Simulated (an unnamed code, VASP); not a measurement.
# One calculation of Al2O3, two programs

```
Al O
1.0
     1.41235    0.81542    6.51202
    -1.41235    0.81542    6.51202
     0.00000   -1.63084    6.51202
Al O
2 3
Direct
  0.80706 0.80706 0.80706
  0.30674 0.30674 0.30674
  0.97183 0.97183 0.97183
  0.41788 0.41788 0.41788
  0.19349 0.19349 0.19349
```

Alike in both runs: task single point; functional PBEsol; k mesh 12 × 12 × 12; occupations gaussian, width 0.05 eV; no spin polarisation.

```csv
,VASP,unnamed code
version,VASP 6.6.1,unnamed code
potentials or method,"VASP PAW PBE potentials, release 64 (Al, O), cutoff 600 eV","scalar-relativistic, plane waves, PAW"
valence electrons in the cell,24,24
```

```csv
,VASP,unnamed code,unnamed code less VASP
gap on the k mesh at the Fermi level (eV),3.99,3.95,-0.040
least direct gap on the mesh (eV),3.99,3.95,-0.040
pressure (GPa),15.2,14.8,-0.41
"traceless stress, the component that is largest in VASP (GPa)",-51.45,-50.66,+0.784
rms of the force components (eV/Å),0.171,0.171,-0.0001
```

VASP's potentials were made for PBE, not for PBEsol. Atom by atom the forces differ by 0.001 eV/Å (rms over components).
